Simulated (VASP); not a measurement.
Crystal: BeSe.

```
CELL_PARAMETERS angstrom
0.00000 2.53500 2.53500
2.53500 0.00000 2.53500
2.53500 2.53500 0.00000
ATOMIC_POSITIONS crystal
Be 0.00000 0.00000 0.00000
Se 0.25000 0.25000 0.25000
```

```yaml
Program: VASP 6.6.1
Task: relaxation of volume and atoms at fixed shape
Functional: PBEsol
Potentials_or_basis: VASP PAW PBE potentials, release 64 (Be, Se)
Cutoff: 600 eV
k_mesh: 6 × 6 × 6
Occupations: fermi-dirac, width 0.02 eV
Spin: no spin polarisation
```

At the start: pressure 3.3 GPa; volume 16.29 Å³/atom.

Q: How do energy, volume and symmetry change on relaxing?

A: Over 3 steps the energy falls by 6.5 meV/atom and the volume is 16.94 Å³/atom (+4.0 %); space group F-43m (No. 216, to 0.1 Å) before and after.

The path:
```csv
step,energy change (eV),largest force (eV/Å),pressure (GPa),volume (Å³)
1,0.0000,0.0000,3.33,32.58
2,-0.0122,0.0000,-0.76,34.21
3,-0.0130,0.0000,0.01,33.87
```

Final structure:
```cif
data_structure
_symmetry_space_group_name_H-M 'P 1'
_symmetry_Int_Tables_number 1
_cell_length_a 3.6317
_cell_length_b 3.6317
_cell_length_c 3.6317
_cell_angle_alpha 60.000
_cell_angle_beta 60.000
_cell_angle_gamma 60.000
_cell_volume 33.87
loop_
_atom_site_label
_atom_site_type_symbol
_atom_site_fract_x
_atom_site_fract_y
_atom_site_fract_z
_atom_site_occupancy
Be1 Be 0.00000 0.00000 0.00000 1
Se1 Se 0.25000 0.25000 0.25000 1
```

Caveat: the PAW data sets were made with another functional, which shifts forces and pressure a little.

Time and hardware: the PBEsol cell relaxation behind this (2 atoms in its input) took 16 s of wall time on one MPI rank of AMD EPYC 7R13 (Zen 3). Launch command: `mpirun -np 1 vasp_std > vasp.out`. The host was shared with other jobs, which can slow a run.
